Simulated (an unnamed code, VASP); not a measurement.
Two plane-wave programs on Al3Cu

```
Al Cu
1.0
     3.89461   -0.09305   -0.09305
    -0.09305    3.89461   -0.09305
    -0.09305   -0.09305    3.89461
Al Cu
3 1
Direct
  0.00000 0.50000 0.50000
  0.50000 0.00000 0.50000
  0.50000 0.50000 0.00000
  0.00000 0.00000 0.00000
```

Alike in both runs: task single point; functional PBEsol; k mesh 14 × 14 × 14; occupations gaussian, width 0.15 eV; no spin polarisation.

|  | VASP | unnamed code |
| --- | --- | --- |
| version | VASP 6.6.1 | unnamed code |
| potentials or method | VASP PAW PBE potentials, release 64 (Al, Cu) | scalar-relativistic, plane waves, PAW |
| plane-wave cutoff (eV) | 520 | 420 |
| valence electrons in the cell | 20 | 28 |

The unnamed code gave:

* gap on the k mesh at the Fermi level (eV): none
* pressure (GPa): 0.5
* traceless stress, the component that is largest in VASP (GPa): 1.25

Task: What did VASP give for the same quantities?

Result: gap on the k mesh at the Fermi level (eV): none; pressure (GPa): 0.7; traceless stress, the component that is largest in VASP (GPa): 1.28.

VASP's potentials were made for PBE, not for PBEsol. A gap of «none» marks a metal or a gap that the smearing closes. VASP's potentials hold 20 valence electrons a cell and the unnamed code's 28, so a difference there can come from the potentials and not from the codes.

Time and hardware:

|  | VASP | unnamed code |
| --- | --- | --- |
| wall time | not given | 5.4 s |
| run on | 1 core | 1 thread |
| processor | Intel Xeon 6975P-C (Granite Rapids) | AMD EPYC 9R45 (Zen 5) |
| launch command | `mpirun -np 1 vasp_std > vasp.out` | `dft run input.yaml --threads 1 --pin off --max-ram 2560MiB --backend cpu --events-out ev --progress --plain --runs-dir out` |

Each run was timed once on a shared host, so it is rough. A run may also have computed things that aren't shown. The unnamed code was a development build. These times show the scale of the cost.
